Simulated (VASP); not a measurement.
# PbS (Fm-3m) in VASP: further runs

Runs on PbS. Level: r2SCAN. Tasks: single point.

All numbers are computed with VASP 6.6.1; they aren't measurements. Logs are shortened: lines on timing, memory, paths and dates and some standing lists are left out, and cuts for length are marked.

## (1) The cell of the first run

Symmetry: Fm-3m, No. 225, cubic system. The conventional cell has a = 5.810 Å, b = 5.810 Å, c = 5.810 Å, α = 90.00°, β = 90.00°, γ = 90.00°. Within 3.8 Å of Pb (site symmetry m-3m) lie 6 S at 2.91 Å. Within 3.8 Å of S (site symmetry m-3m) lie 6 Pb at 2.91 Å.

## (2) Single point, r2SCAN (24.52 Å³/atom)

The input, POSCAR:

```
PbS
1.0
    0.0000000000      2.9052075019      2.9052075019
    2.9052075019      0.0000000000      2.9052075019
    2.9052075019      2.9052075019      0.0000000000
Pb S
1 1
Direct
    0.0000000000      0.0000000000      0.0000000000
    0.5000000000      0.5000000000      0.5000000000
```

The input, INCAR.step1:

```
SYSTEM = PbS
PREC = Accurate ; ENCUT = 550
ISMEAR = -1 ; SIGMA = 0.05
LREAL = .FALSE. ; LASPH = .TRUE.
NELM = 120 ; NBANDS = 17
GGA = PE ; ALGO = Normal
EDIFF = 1E-5 ; LWAVE = .TRUE.
LCHARG = .FALSE. ; GGA_COMPAT = .FALSE.
```

The input, INCAR.step2:

```
SYSTEM = PbS
PREC = Accurate ; ENCUT = 550
EDIFF = 1E-6 ; ISMEAR = -1
SIGMA = 0.05 ; LREAL = .FALSE.
LASPH = .TRUE. ; NELM = 120
ALGO = Normal ; ISIF = 2
LWAVE = .FALSE. ; LCHARG = .FALSE.
METAGGA = R2SCAN ; LMIXTAU = .TRUE.
NBANDS = 17 ; ISTART = 1
GGA_COMPAT = .FALSE.
```

The input, KPOINTS:

```
regular mesh
0
G
  8 8 8
  0 0 0
```

Potentials or basis: VASP PAW PBE potentials, release 64 (Pb_d, S).

Started as:

```sh
> cat potpaw_PBE.64/Pb_d/POTCAR potpaw_PBE.64/S/POTCAR > POTCAR
> cp INCAR.step1 INCAR
> mpirun -np 1 vasp_std > vasp.out
> cp INCAR.step2 INCAR
> mpirun -np 1 vasp_std > vasp.out
```

OUTCAR:

```text
SYSTEM = PbS
   PREC = Accurate
   ENCUT = 550
   EDIFF = 1E-6
   ISMEAR = -1
   LREAL = .FALSE.
   LASPH = .TRUE.
   NELM = 120
   ISIF = 2
   METAGGA = R2SCAN
   ISTART = 1

 ion  position               nearest neighbor table
   1  0.000  0.000  0.000-   2 2.91   2 2.91   2 2.91   2 2.91   2 2.91   2 2.91
   2  0.500  0.500  0.500-   1 2.91   1 2.91   1 2.91   1 2.91   1 2.91   1 2.91

  LATTYP: Found a face centered cubic cell.
 ALAT       =     5.8104150038

  Lattice vectors:

 A1 = (   0.0000000000,   2.9052075019,   2.9052075019)
 A2 = (   2.9052075019,   0.0000000000,   2.9052075019)
 A3 = (   2.9052075019,   2.9052075019,   0.0000000000)

Analysis of symmetry for initial positions (statically):
=====================================================================
 Subroutine PRICEL returns:
 Original cell was already a primitive cell.

 Routine SETGRP: Setting up the symmetry group for a
 face centered cubic supercell.

 Subroutine GETGRP returns: Found 48 space group operations
 (whereof 48 operations were pure point group operations)
 out of a pool of 48 trial point group operations.

The static configuration has the point symmetry O_h .

Analysis of symmetry for dynamics (positions and initial velocities):
=====================================================================
 Subroutine PRICEL returns:
 Original cell was already a primitive cell.

 Routine SETGRP: Setting up the symmetry group for a
 face centered cubic supercell.

 Subroutine GETGRP returns: Found 48 space group operations
 (whereof 48 operations were pure point group operations)
 out of a pool of 48 trial point group operations.

The dynamic configuration has the point symmetry O_h .

 Subroutine INISYM returns: Found 48 space group operations
 (whereof 48 operations are pure point group operations),
 and found     1 'primitive' translations

----------------------------------------------------------------------------------------

                                     Primitive cell

  volume of cell :      49.0412

  direct lattice vectors                    reciprocal lattice vectors
     0.000000000  2.905207502  2.905207502    -0.172104746  0.172104746  0.172104746
     2.905207502  0.000000000  2.905207502     0.172104746 -0.172104746  0.172104746
     2.905207502  2.905207502  0.000000000     0.172104746  0.172104746 -0.172104746

  length of vectors
     4.108583851  4.108583851  4.108583851     0.298094165  0.298094165  0.298094165

  position of ions in fractional coordinates (direct lattice)
     0.000000000  0.000000000  0.000000000
     0.500000000  0.500000000  0.500000000

  ion indices of the primitive-cell ions
   primitive index   ion index
                 1           1
                 2           2

----------------------------------------------------------------------------------------

 KPOINTS: regular mesh

Automatic generation of k-mesh.
 Grid dimensions read from file:
 generate k-points for:    8    8    8

 Generating k-lattice:

  Cartesian coordinates                     Fractional coordinates (reciprocal lattice)
    -0.021513093  0.021513093  0.021513093     0.125000000  0.000000000  0.000000000
     0.021513093 -0.021513093  0.021513093     0.000000000  0.125000000  0.000000000
     0.021513093  0.021513093 -0.021513093     0.000000000  0.000000000  0.125000000

  Length of vectors
     0.037261771  0.037261771  0.037261771

  Shift w.r.t. Gamma in fractional coordinates (k-lattice)
     0.000000000  0.000000000  0.000000000

 Subroutine IBZKPT returns following result:
 ===========================================

 Found     29 irreducible k-points:

 Following reciprocal coordinates:
            Coordinates               Weight
  0.000000  0.000000  0.000000      1.000000
  0.125000  0.000000  0.000000      8.000000
  0.250000  0.000000  0.000000      8.000000
  0.375000  0.000000  0.000000      8.000000
  0.500000  0.000000  0.000000      4.000000
  0.125000  0.125000  0.000000      6.000000
[... 16 lines left out ...]
  0.500000  0.250000  0.125000     48.000000
 -0.375000  0.250000  0.125000     24.000000
 [... further k-points ...]
   k-points           NKPTS =     29   k-points in BZ     NKDIM =     29   number of bands    NBANDS=     17
   number of dos      NEDOS =    301   number of ions     NIONS =      2
   total plane-waves  NPLWV =  32768
   dimension x,y,z NGX =    32 NGY =   32 NGZ =   32
   dimension x,y,z NGXF=    64 NGYF=   64 NGZF=   64
   ions per type =               1   1
   NGX,Y,Z   is equivalent  to a cutoff of  12.95, 12.95, 12.95 a.u.
   NGXF,Y,Z  is equivalent  to a cutoff of  25.90, 25.90, 25.90 a.u.
 SYSTEM =  PbS
   PREC   = accura    normal or accurate (medium, high low for compatibility)
   ISTART =      1    job   : 0-new  1-cont  2-samecut
   ICHARG =      0    charge: 1-file 2-atom 10-const
   ISPIN  =      1    spin polarized calculation?
   LNONCOLLINEAR =      F non collinear calculations
   LSORBIT =      F    spin-orbit coupling
   LASPH  =      T    aspherical Exc in radial PAW
   ENCUT  =  550.0 eV  40.42 Ry    6.36 a.u.   7.86  7.86  7.86*2*pi/ulx,y,z
   NELM   =    120;   NELMIN=  2; NELMDL=  0     # of ELM steps
   EDIFF  = 0.1E-05   stopping-criterion for ELM
   LREAL  =      F    real-space projection
   EDIFFG = 0.1E-04   stopping-criterion for IOM
   NSW    =      0    number of steps for IOM
   IBRION =     -1    ionic relax: 0-MD 1-quasi-New 2-CG
   NFREE  =      0    steps in history (QN), initial steepest desc. (CG)
   ISIF   =      2    stress and relaxation
   ISYM   =      2    0-nonsym 1-usesym 2-fastsym
   POTIM  = 0.5000    time-step for ionic-motion
   TEBEG  =    0.0;   TEEND  =   0.0 temperature during run
   PSTRESS=    0.0 pullay stress
   NELECT =      20.0000    total number of electrons
   NUPDOWN=      -1.0000    fix difference up-down
   EMIN   =  10.00;   EMAX   =-10.00  energy-range for DOS
   EFERMI =   0.00;   METHOD = LEGACY
   ISMEAR =    -1;   SIGMA  =   0.05  broadening in eV -4-tet -1-fermi 0-gaus
   EFERMI_NEDOS =   21; number of points for ismear=-14 and -15
   IALGO  =     38    algorithm
   IMIX   =      4    mixing-type and parameters
     AMIX     =   0.40;   BMIX     =  1.00
     AMIX_MAG =   1.60;   BMIX_MAG =  1.00
  volume/ion in A,a.u.               =      24.52       165.47
  Fermi-wavevector in a.u.,A,eV,Ry     =   1.214034  2.294192 20.053350  1.473880
  Thomas-Fermi vector in A             =   2.349467
   LORBIT       =      0    0 simple, 1 ext, 2 COOP (PROOUT), +10 PAW based schemes
   METAGGA = R2SCAN    functional components
   LHFCALC =     F    Hartree Fock is set to
   AEXX    =    0.0000 exact exchange contribution
   IVDW    =     0    specifies the selected vdW correction
   LEPSILON=     F    determine dielectric tensor
   LRPA    =     F    only Hartree local field effects (RPA)
 non-spin polarized calculation
  energy-cutoff  :      550.00
  volume of cell :       49.04
 maximum number of plane-waves:      1459
   NGX = 15   NGY = 15   NGZ = 15

 number of electron      20.0000001 magnetization

 Free energy of the ion-electron system (eV)
  ---------------------------------------------------
  ext. energy  EPLUGINS =         0.00000000
  ---------------------------------------------------
  free energy    TOTEN  =       -65.53926115 eV

  energy without entropy =      -65.53906629  energy(sigma->0) =      -65.53916372

 E-fermi :   6.8406     XC(G=0): -10.5736

 val. band max:        6.6616633474   @ k =   0.5000   0.0000   0.0000
 cond. band min:       7.0195398001   @ k =   0.5000   0.0000   0.0000
 fundamental gap:      0.3578764526
 Fermi energy:         6.8406017601

 k-point     1 :       0.0000    0.0000    0.0000
  band No.  band energies     occupation
      1     -11.0136      2.00000
      2     -11.0136      2.00000
      3     -11.0136      2.00000
      4     -11.0007      2.00000
      5     -11.0007      2.00000
      6      -8.2661      2.00000
[... 9 lines left out ...]
     16      13.5221      0.00000
     17      15.4497      0.00000

 k-point     2 :       0.1250    0.0000    0.0000
  band No.  band energies     occupation
      1     -11.0129      2.00000
      2     -11.0120      2.00000
      3     -11.0120      2.00000
      4     -11.0002      2.00000
      5     -11.0002      2.00000
      6      -8.1162      2.00000
[... 9 lines left out ...]
     16      13.9359      0.00000
     17      16.8168      0.00000

 k-point     3 :       0.2500    0.0000    0.0000
  band No.  band energies     occupation
      1     -11.0254      2.00000
      2     -11.0254      2.00000
      3     -11.0119      2.00000
      4     -10.9819      2.00000
      5     -10.9819      2.00000
      6      -7.6981      2.00000
[... 9 lines left out ...]
     16      14.8361      0.00000
     17      19.2196      0.00000

 k-point     4 :       0.3750    0.0000    0.0000
  band No.  band energies     occupation
      1     -11.0406      2.00000
      2     -11.0406      2.00000
      3     -11.0118      2.00000
      4     -10.9617      2.00000
      5     -10.9617      2.00000
      6      -7.1504      2.00000
[... 9 lines left out ...]
     16      16.1193      0.00000
     17      19.2130      0.00000
[... 343 lines left out ...]
      1     -11.0763      2.00000
      2     -11.0187      2.00000
      3     -11.0086      2.00000
      4     -10.9769      2.00000
      5     -10.9680      2.00000
      6      -7.3155      2.00000
[... 9 lines left out ...]
     16      17.0059      0.00000
     17      17.3310      0.00000

 k-point    23 :       0.5000    0.2500    0.1250
  band No.  band energies     occupation
      1     -11.1003      2.00000
      2     -11.0196      2.00000
      3     -11.0072      2.00000
      4     -10.9721      2.00000
      5     -10.9573      2.00000
      6      -6.8110      2.00000
[... 9 lines left out ...]
     16      17.4071      0.00000
     17      18.5903      0.00000

 k-point    24 :      -0.3750    0.2500    0.1250
  band No.  band energies     occupation
      1     -11.1090      2.00000
      2     -11.0249      2.00000
      3     -10.9963      2.00000
      4     -10.9782      2.00000
      5     -10.9508      2.00000
      6      -6.5521      2.00000
[... 9 lines left out ...]
     16      17.9790      0.00000
     17      18.4633      0.00000

 [... further k-points ...]

------------------------ aborting loop because EDIFF is reached ----------------------------------------

  FORCE on cell =-STRESS in cart. coord.  units (eV):
  Direction    XX          YY          ZZ          XY          YZ          ZX
  --------------------------------------------------------------------------------------
  -------------------------------------------------------------------------------------
  Total        1.7653991      1.7653991      1.7653991      0.0000000      0.0000000      0.0000000
  in kB       57.6755872     57.6755872     57.6755872      0.0000000      0.0000000      0.0000000
  external PRESSURE =      57.6755872 kB  Pullay stress =       0.0000000 kB

 VOLUME and BASIS-vectors are now :
 -----------------------------------------------------------------------------
  energy-cutoff  :      550.00
  volume of cell :       49.04
      direct lattice vectors                 reciprocal lattice vectors
     0.000000000  2.905207502  2.905207502    -0.172104746  0.172104746  0.172104746
     2.905207502  0.000000000  2.905207502     0.172104746 -0.172104746  0.172104746
     2.905207502  2.905207502  0.000000000     0.172104746  0.172104746 -0.172104746

 POSITION                                       TOTAL-FORCE (eV/Angst)
 -----------------------------------------------------------------------------------
      0.00000      0.00000      0.00000         0.000000     -0.000000      0.000000
      2.90521      2.90521      2.90521         0.000000      0.000000     -0.000000
 -----------------------------------------------------------------------------------
    total drift:                                0.000000     -0.000000     -0.000000

  FREE ENERGIE OF THE ION-ELECTRON SYSTEM (eV)
  ---------------------------------------------------
  free  energy   TOTEN  =       -65.5392611485 eV

  energy  without entropy=      -65.5390662932  energy(sigma->0) =      -65.53916372
```

Run time: 93 s. Hardware: 1 thread of AMD EPYC 7R43 (Zen 3), shared host; peak memory 0.16 GiB.

Results:

| Quantity | Value |
| --- | --- |
| Free energy | -65.5393 eV |
| Pressure | 5.8 GPa |
| Band gap on the k mesh | 0.36 eV |

Caveat: the cell stands under pressure; the PAW data sets were made with another functional, which shifts forces and pressure a little; spin-orbit coupling is left out, which moves the levels of the heavy elements. A k mesh can miss the band edges.

## (3) Single point, r2SCAN (26.61 Å³/atom)

This run uses another cell than the first one, of 26.61 Å³/atom.

The input, POSCAR:

```
PbS
1.0
    0.0000000000      2.9853913009      2.9853913009
    2.9853913009      0.0000000000      2.9853913009
    2.9853913009      2.9853913009      0.0000000000
Pb S
1 1
Direct
    0.0000000000      0.0000000000      0.0000000000
    0.5000000000      0.5000000000      0.5000000000
```

The input, INCAR.step1:

```
SYSTEM = PbS
ALGO     = Normal         ! electronic algorithm
EDIFF    = 1E-5           ! SCF threshold, eV
ENCUT    = 550            ! plane-wave cutoff, eV
GGA      = PE             ! functional
GGA_COMPAT= .FALSE.      
ISMEAR   = -1             ! smearing method
LASPH    = .TRUE.         ! aspherical terms in the spheres
LCHARG   = .FALSE.        ! write CHGCAR
LREAL    = .FALSE.        ! projectors in reciprocal space
LWAVE    = .TRUE.         ! write WAVECAR
NBANDS   = 17             ! bands
NELM     = 120            ! most SCF steps
PREC     = Accurate       ! precision mode
SIGMA    = 0.05           ! smearing width, eV
```

The input, INCAR.step2:

```
SYSTEM = PbS
ALGO     = Normal         ! electronic algorithm
EDIFF    = 1E-6           ! SCF threshold, eV
ENCUT    = 550            ! plane-wave cutoff, eV
GGA_COMPAT= .FALSE.      
ISIF     = 2              ! what is computed and relaxed
ISMEAR   = -1             ! smearing method
ISTART   = 1            
LASPH    = .TRUE.         ! aspherical terms in the spheres
LCHARG   = .FALSE.        ! write CHGCAR
LMIXTAU  = .TRUE.       
LREAL    = .FALSE.        ! projectors in reciprocal space
LWAVE    = .FALSE.        ! write WAVECAR
METAGGA  = R2SCAN         ! meta-GGA
NBANDS   = 17             ! bands
NELM     = 120            ! most SCF steps
PREC     = Accurate       ! precision mode
SIGMA    = 0.05           ! smearing width, eV
```

The input, KPOINTS:

```
k-points
0
G
  8 8 8
  0 0 0
```

Potentials or basis: VASP PAW PBE potentials, release 64 (Pb_d, S).

Started as:

```sh
> cat potpaw_PBE.64/Pb_d/POTCAR potpaw_PBE.64/S/POTCAR > POTCAR
> cp INCAR.step1 INCAR
> mpirun -np 1 vasp_std > vasp.out
> cp INCAR.step2 INCAR
> mpirun -np 1 vasp_std > vasp.out
```

Wall time 93 s (1 thread of AMD EPYC 7R43 (Zen 3), shared host); peak memory 0.16 GiB.

Results (log left out):

```yaml
Free_energy: -65.6121 eV
Pressure: 0.1 GPa
Band_gap_on_the_k_mesh: 0.70 eV
```

Levels at points of the mesh, in eV from the valence-band top:
| k point | band 7 | band 8 | band 9 | band 10 | band 11 | band 12 | band 13 | band 14 |
| --- | --- | --- | --- | --- | --- | --- | --- | --- |
| (0.00, 0.00, 0.00) | -6.12 | -2.21 | -2.21 | -2.21 | 5.51 | 5.51 | 5.52 | 7.20 |
| (0.50, 0.00, 0.00) | -8.98 | -1.82 | -1.82 | 0.00 | 0.70 | 2.25 | 2.25 | 9.16 |
| (0.50, 0.50, 0.00) | -7.32 | -5.19 | -3.46 | -3.46 | 4.25 | 5.95 | 6.03 | 6.03 |

Caveat: the PAW data sets were made with another functional, which shifts forces and pressure a little; spin-orbit coupling is left out, which moves the levels of the heavy elements.
